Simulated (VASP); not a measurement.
A run of VASP 6.6.1 is set up as follows.

The input INCAR:

```
SYSTEM = Mo
ALGO = Normal ; EDIFF = 1E-6
ENCUT = 500 ; GGA = PE
GGA_COMPAT = .False. ; ISIF = 2
ISMEAR = 0 ; LASPH = .True.
LCHARG = .True. ; LELF = .True.
LREAL = .False. ; LVHAR = .True.
LWAVE = .False. ; NBANDS = 13
NELM = 120 ; PREC = Accurate
SIGMA = 0.1
```

KPOINTS

```
k-points
0
Gamma
  18 18 18
  0 0 0
```

The input POSCAR:

```
Mo
1.0
   -1.6262349479      1.6262349479      1.6262349479
    1.6262349479     -1.6262349479      1.6262349479
    1.6262349479      1.6262349479     -1.6262349479
Mo
1
Direct
    0.0000000000      0.0000000000      0.0000000000
```

Potentials or basis: VASP PAW PBE potentials, release 64 (Mo_sv).

Run with:

```bash
$ cat potpaw_PBE.64/Mo_sv/POTCAR > POTCAR
$ mpirun -np 1 vasp_std > vasp.out
```

Question: What does it give for the band gap on the k mesh?

Answer: Zero (bands 7 and 8 overlap by 4.65 eV).

Question: What does it give for the pressure?

Answer: -18.2 GPa.

Caveat: the cell stands under tension.

Cost: the PBE single point behind this needed 22 s of wall time on one MPI rank of Intel Xeon 8481C. The host was shared with other jobs.
